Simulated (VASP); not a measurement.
# ZrH4 (P6/mmm) in VASP: notebook

Runs on ZrH4. Level: PBE. Tasks: single point, relaxation of cell and atoms.

Everything below comes from runs of VASP 6.6.1. Logs are shortened: lines on timing, memory, paths and dates and some standing lists are left out, and cuts for length are marked.

**1. The cell of the first run**

Symmetry: P6/mmm, No. 191, hexagonal system. The conventional cell has a = 5.768 Å, b = 5.768 Å, c = 4.287 Å, α = 90.00°, β = 90.00°, γ = 120.00°. Within 2.6 Å of Zr (site symmetry -6m2) lie 8 H at 1.97 to 2.14 Å. Within 2.6 Å of H (site symmetry 2mm) lie 2 Zr at 1.97 Å and 4 H at 1.99 to 2.19 Å. H (site symmetry -6m2) has 6 H at 1.99 Å and 2 Zr at 2.14 Å within 2.6 Å.

The cell was generated, and may not be a known phase.

**2. Single point, PBE**

Contents of INCAR:

```
SYSTEM = ZrH4
  ALGO = Normal
  EDIFF = 1E-6
  ENCUT = 500
  GGA = PE
  GGA_COMPAT = .False.
  ISIF = 2
  ISMEAR = 0
  LASPH = .True.
  LCHARG = .True.
  LELF = .True.
  LREAL = .False.
  LVHAR = .True.
  LWAVE = .False.
  NBANDS = 27
  NELM = 120
  PREC = Accurate
  SIGMA = 0.15
```

Contents of KPOINTS:

```
k-points
0
Gamma
  3 3 2
  0 0 0
```

Contents of POSCAR:

```
ZrH4
1.0
    5.7676646516      0.0000000000      0.0000000000
   -2.8838323258      4.9949441088      0.0000000000
    0.0000000000      0.0000000000      4.2871460906
Zr H
2 8
Direct
    0.3333333333      0.6666666667      0.5000000000
    0.6666666667      0.3333333333      0.5000000000
    0.5000000000      0.0000000000      0.7447389685
    0.0000000000      0.5000000000      0.7447389685
    0.5000000000      0.5000000000      0.7447389685
    0.5000000000      0.0000000000      0.2552610315
    0.0000000000      0.5000000000      0.2552610315
    0.5000000000      0.5000000000      0.2552610315
    0.3333333333      0.6666666667      0.0000000000
    0.6666666667      0.3333333333      0.0000000000
```

Potentials or basis: VASP PAW PBE potentials, release 64 (Zr_sv, H).

On the command line:

```sh
$ cat potpaw_PBE.64/Zr_sv/POTCAR potpaw_PBE.64/H/POTCAR > POTCAR
$ mpirun -np 1 vasp_std > vasp.out
```

OUTCAR:

```text
SYSTEM = ZrH4
   EDIFF = 1E-6
   ENCUT = 500
   GGA = PE
   ISIF = 2
   ISMEAR = 0
   LASPH = .True.
   LREAL = .False.
   NELM = 120
   PREC = Accurate

 ion  position               nearest neighbor table
   1  0.333  0.667  0.500-   4 1.97   7 1.97   6 1.97   3 1.97   5 1.97   8 1.97   9 2.14   9 2.14
                             2 3.33   2 3.33   2 3.33
   2  0.667  0.333  0.500-   4 1.97   7 1.97   6 1.97   3 1.97   5 1.97   8 1.97  10 2.14  10 2.14
                             1 3.33   1 3.33   1 3.33
   3  0.500  0.000  0.745-   1 1.97   2 1.97
   4  0.000  0.500  0.745-   1 1.97   2 1.97
   5  0.500  0.500  0.745-   1 1.97   2 1.97
   6  0.500  0.000  0.255-   1 1.97   2 1.97
   7  0.000  0.500  0.255-   1 1.97   2 1.97
   8  0.500  0.500  0.255-   1 1.97   2 1.97
   9  0.333  0.667  0.000-   1 2.14   1 2.14
  10  0.667  0.333  0.000-   2 2.14   2 2.14

  LATTYP: Found a hexagonal cell.
 ALAT       =     5.7676646516
 C/A-ratio  =     0.7433071008

  Lattice vectors:

 A1 = (   5.7676646516,   0.0000000000,   0.0000000000)
 A2 = (  -2.8838323258,   4.9949441088,   0.0000000000)
 A3 = (   0.0000000000,   0.0000000000,   4.2871460906)

Analysis of symmetry for initial positions (statically):
=====================================================================
 Subroutine PRICEL returns:
 Original cell was already a primitive cell.

 Routine SETGRP: Setting up the symmetry group for a
 hexagonal supercell.

 Subroutine GETGRP returns: Found 24 space group operations
 (whereof 24 operations were pure point group operations)
 out of a pool of 24 trial point group operations.

The static configuration has the point symmetry D_6h.

Analysis of symmetry for dynamics (positions and initial velocities):
=====================================================================
 Subroutine PRICEL returns:
 Original cell was already a primitive cell.

 Routine SETGRP: Setting up the symmetry group for a
 hexagonal supercell.

 Subroutine GETGRP returns: Found 24 space group operations
 (whereof 24 operations were pure point group operations)
 out of a pool of 24 trial point group operations.

The dynamic configuration has the point symmetry D_6h.

 Subroutine INISYM returns: Found 24 space group operations
 (whereof 24 operations are pure point group operations),
 and found     1 'primitive' translations

----------------------------------------------------------------------------------------

                                     Primitive cell

  volume of cell :     123.5091

  direct lattice vectors                    reciprocal lattice vectors
     5.767664652  0.000000000  0.000000000     0.173380399  0.100101220  0.000000000
    -2.883832326  4.994944109  0.000000000     0.000000000  0.200202440  0.000000000
     0.000000000  0.000000000  4.287146091     0.000000000  0.000000000  0.233255406

  length of vectors
     5.767664652  5.767664652  4.287146091     0.200202440  0.200202440  0.233255406

  position of ions in fractional coordinates (direct lattice)
     0.333333333  0.666666667  0.500000000
     0.666666667  0.333333333  0.500000000
     0.500000000  0.000000000  0.744738969
     0.000000000  0.500000000  0.744738969
     0.500000000  0.500000000  0.744738969
     0.500000000  0.000000000  0.255261031
     0.000000000  0.500000000  0.255261031
     0.500000000  0.500000000  0.255261031
     0.333333333  0.666666667  0.000000000
     0.666666667  0.333333333  0.000000000

  ion indices of the primitive-cell ions
   primitive index   ion index
                 1           1
                 2           2
                 3           3
                 4           4
                 5           5
                 6           6
                 7           7
                 8           8
                 9           9
                10          10

----------------------------------------------------------------------------------------

 KPOINTS: k-points

Automatic generation of k-mesh.
 Grid dimensions read from file:
 generate k-points for:    3    3    2

 Generating k-lattice:

  Cartesian coordinates                     Fractional coordinates (reciprocal lattice)
     0.057793466  0.033367073  0.000000000     0.333333333  0.000000000  0.000000000
     0.000000000  0.066734147  0.000000000     0.000000000  0.333333333  0.000000000
     0.000000000  0.000000000  0.116627703     0.000000000  0.000000000  0.500000000

  Length of vectors
     0.066734147  0.066734147  0.116627703

  Shift w.r.t. Gamma in fractional coordinates (k-lattice)
     0.000000000  0.000000000  0.000000000

 Subroutine IBZKPT returns following result:
 ===========================================

 Found      6 irreducible k-points:

 Following reciprocal coordinates:
            Coordinates               Weight
  0.000000  0.000000  0.000000      1.000000
  0.333333  0.000000  0.000000      6.000000
  0.333333  0.333333  0.000000      2.000000
  0.000000  0.000000  0.500000      1.000000
  0.333333  0.000000  0.500000      6.000000
  0.333333  0.333333  0.500000      2.000000
   k-points           NKPTS =      6   k-points in BZ     NKDIM =      6   number of bands    NBANDS=     27
   number of dos      NEDOS =    301   number of ions     NIONS =     10
   total plane-waves  NPLWV =  56448
   dimension x,y,z NGX =    42 NGY =   42 NGZ =   32
   dimension x,y,z NGXF=    84 NGYF=   84 NGZF=   64
   ions per type =               2   8
   NGX,Y,Z   is equivalent  to a cutoff of  12.11, 12.11, 12.41 a.u.
   NGXF,Y,Z  is equivalent  to a cutoff of  24.21, 24.21, 24.82 a.u.
 SYSTEM =  ZrH4
   PREC   = accura    normal or accurate (medium, high low for compatibility)
   ISTART =      0    job   : 0-new  1-cont  2-samecut
   ICHARG =      2    charge: 1-file 2-atom 10-const
   ISPIN  =      1    spin polarized calculation?
   LNONCOLLINEAR =      F non collinear calculations
   LSORBIT =      F    spin-orbit coupling
   LASPH  =      T    aspherical Exc in radial PAW
   ENCUT  =  500.0 eV  36.75 Ry    6.06 a.u.  10.52 10.52  7.82*2*pi/ulx,y,z
   NELM   =    120;   NELMIN=  2; NELMDL= -5     # of ELM steps
   EDIFF  = 0.1E-05   stopping-criterion for ELM
   LREAL  =      F    real-space projection
   EDIFFG = 0.1E-04   stopping-criterion for IOM
   NSW    =      0    number of steps for IOM
   IBRION =     -1    ionic relax: 0-MD 1-quasi-New 2-CG
   NFREE  =      0    steps in history (QN), initial steepest desc. (CG)
   ISIF   =      2    stress and relaxation
   ISYM   =      2    0-nonsym 1-usesym 2-fastsym
   POTIM  = 0.5000    time-step for ionic-motion
   TEBEG  =    0.0;   TEEND  =   0.0 temperature during run
   PSTRESS=    0.0 pullay stress
   NELECT =      32.0000    total number of electrons
   NUPDOWN=      -1.0000    fix difference up-down
   EMIN   =  10.00;   EMAX   =-10.00  energy-range for DOS
   EFERMI =   0.00;   METHOD = LEGACY
   ISMEAR =     0;   SIGMA  =   0.15  broadening in eV -4-tet -1-fermi 0-gaus
   EFERMI_NEDOS =   21; number of points for ismear=-14 and -15
   IALGO  =     38    algorithm
   IMIX   =      4    mixing-type and parameters
     AMIX     =   0.40;   BMIX     =  1.00
     AMIX_MAG =   1.60;   BMIX_MAG =  1.00
  volume/ion in A,a.u.               =      12.35        83.35
  Fermi-wavevector in a.u.,A,eV,Ry     =   1.043659  1.972229 14.819787  1.089224
  Thomas-Fermi vector in A             =   2.178378
   LORBIT       =      0    0 simple, 1 ext, 2 COOP (PROOUT), +10 PAW based schemes
   GGA     = PE    functional components
   LHFCALC =     F    Hartree Fock is set to
   AEXX    =    0.0000 exact exchange contribution
   IVDW    =     0    specifies the selected vdW correction
   LEPSILON=     F    determine dielectric tensor
   LRPA    =     F    only Hartree local field effects (RPA)
 non-spin polarized calculation
 Gauss-broadening in eV      SIGMA  =   0.15
  energy-cutoff  :      500.00
  volume of cell :      123.51
 maximum number of plane-waves:      3150
 NGX is ok and might be reduce to    42

 number of electron      31.9999994 magnetization

 Free energy of the ion-electron system (eV)
  ---------------------------------------------------
  ext. energy  EPLUGINS =         0.00000000
  ---------------------------------------------------
  free energy    TOTEN  =       -42.93312504 eV

  energy without entropy =      -42.91541442  energy(sigma->0) =      -42.92426973

 E-fermi :   1.6975     XC(G=0):  -7.8077

 val. band max:        1.5949149704   @ k =   0.3333   0.0000   0.0000
 cond. band min:       2.0922588027   @ k =   0.3333   0.0000   0.5000
 fundamental gap:      0.4973438323
 Fermi energy:         1.6974980940

 k-point     1 :       0.0000    0.0000    0.0000
  band No.  band energies     occupation
      1     -47.3803      2.00000
      2     -47.3293      2.00000
      3     -25.6216      2.00000
      4     -25.6216      2.00000
      5     -25.3304      2.00000
      6     -25.3132      2.00000
[... 19 lines left out ...]
     26       8.3563      0.00000
     27       9.4843      0.00000

 k-point     2 :       0.3333    0.0000    0.0000
  band No.  band energies     occupation
      1     -47.3696      2.00000
      2     -47.3401      2.00000
      3     -25.6348      2.00000
      4     -25.5661      2.00000
      5     -25.3708      2.00000
      6     -25.3100      2.00000
[... 19 lines left out ...]
     26       8.1430      0.00000
     27       9.2271      0.00000

 k-point     3 :       0.3333    0.3333    0.0000
  band No.  band energies     occupation
      1     -47.3549      2.00000
      2     -47.3549      2.00000
      3     -25.6478      2.00000
      4     -25.4691      2.00000
      5     -25.4691      2.00000
      6     -25.2858      2.00000
[... 19 lines left out ...]
     26       7.5590      0.00000
     27       9.2315      0.00000

 k-point     4 :       0.0000    0.0000    0.5000
  band No.  band energies     occupation
      1     -47.3789      2.00000
      2     -47.3281      2.00000
      3     -25.6180      2.00000
      4     -25.6180      2.00000
      5     -25.3772      2.00000
      6     -25.3116      2.00000
[... 19 lines left out ...]
     26       8.6217      0.00000
     27       8.6242      0.00000

 k-point     5 :       0.3333    0.0000    0.5000
  band No.  band energies     occupation
      1     -47.3683      2.00000
      2     -47.3389      2.00000
      3     -25.6311      2.00000
      4     -25.5629      2.00000
      5     -25.3687      2.00000
      6     -25.3552      2.00000
[... 19 lines left out ...]
     26       8.2399      0.00000
     27       8.2846      0.00000

 k-point     6 :       0.3333    0.3333    0.5000
  band No.  band energies     occupation
      1     -47.3536      2.00000
      2     -47.3536      2.00000
      3     -25.6441      2.00000
      4     -25.4664      2.00000
      5     -25.4664      2.00000
      6     -25.3251      2.00000
[... 19 lines left out ...]
     26       7.1890      0.00000
     27       8.4955      0.00000

------------------------ aborting loop because EDIFF is reached ----------------------------------------

  FORCE on cell =-STRESS in cart. coord.  units (eV):
  Direction    XX          YY          ZZ          XY          YZ          ZX
  --------------------------------------------------------------------------------------
  -------------------------------------------------------------------------------------
  Total       -0.0366573     -0.0366573     -0.0564027      0.0000000      0.0000000      0.0000000
  in kB       -0.4755236     -0.4755236     -0.7316636      0.0000000      0.0000000      0.0000000
  external PRESSURE =      -0.5609036 kB  Pullay stress =       0.0000000 kB

 VOLUME and BASIS-vectors are now :
 -----------------------------------------------------------------------------
  energy-cutoff  :      500.00
  volume of cell :      123.51
      direct lattice vectors                 reciprocal lattice vectors
     5.767664652  0.000000000  0.000000000     0.173380399  0.100101220  0.000000000
    -2.883832326  4.994944109  0.000000000     0.000000000  0.200202440  0.000000000
     0.000000000  0.000000000  4.287146091     0.000000000  0.000000000  0.233255406

 POSITION                                       TOTAL-FORCE (eV/Angst)
 -----------------------------------------------------------------------------------
     -0.00000      3.32996      2.14357         0.000000     -0.000000     -0.000000
      2.88383      1.66498      2.14357        -0.000000      0.000000     -0.000000
      2.88383      0.00000      3.19280        -0.000000      0.000000      0.001261
     -1.44192      2.49747      3.19280        -0.000000      0.000000      0.001261
      1.44192      2.49747      3.19280        -0.000000      0.000000      0.001261
      2.88383      0.00000      1.09434        -0.000000     -0.000000     -0.001261
     -1.44192      2.49747      1.09434        -0.000000     -0.000000     -0.001261
      1.44192      2.49747      1.09434        -0.000000     -0.000000     -0.001261
     -0.00000      3.32996      0.00000        -0.000000      0.000000     -0.000000
      2.88383      1.66498      0.00000         0.000000     -0.000000     -0.000000
 -----------------------------------------------------------------------------------
    total drift:                                0.000000      0.000000     -0.000000

  FREE ENERGIE OF THE ION-ELECTRON SYSTEM (eV)
  ---------------------------------------------------
  free  energy   TOTEN  =       -42.9331250384 eV

  energy  without entropy=      -42.9154144246  energy(sigma->0) =      -42.92426973
```

It took 28 s on 1 thread of Intel Xeon 8481C, shared host; peak memory 0.22 GiB.

Results:

```
Free energy            : -42.9331 eV
Pressure               : -0.1 GPa
Band gap on the k mesh : zero (bands 16 and 17 overlap by 1.19 eV)
```

Levels at points of the mesh, in eV from the Fermi level:
```tsv
k point	band 13	band 14	band 15	band 16	band 17	band 18	band 19	band 20
(0.00, 0.00, 0.00)	-2.87	-2.87	-2.62	-0.73	0.48	0.48	2.10	2.10
(0.00, 0.00, 0.50)	-3.43	-3.43	-1.68	0.80	0.80	1.38	1.38	1.40
```

Caveat: the k points lie up to 0.73 Å⁻¹ apart, too coarse for converged energies and pressures of a metal.

(Part 1 of 2 ends here.)

The gap in the log of VASP goes by the Fermi energy; the results here count the filled bands.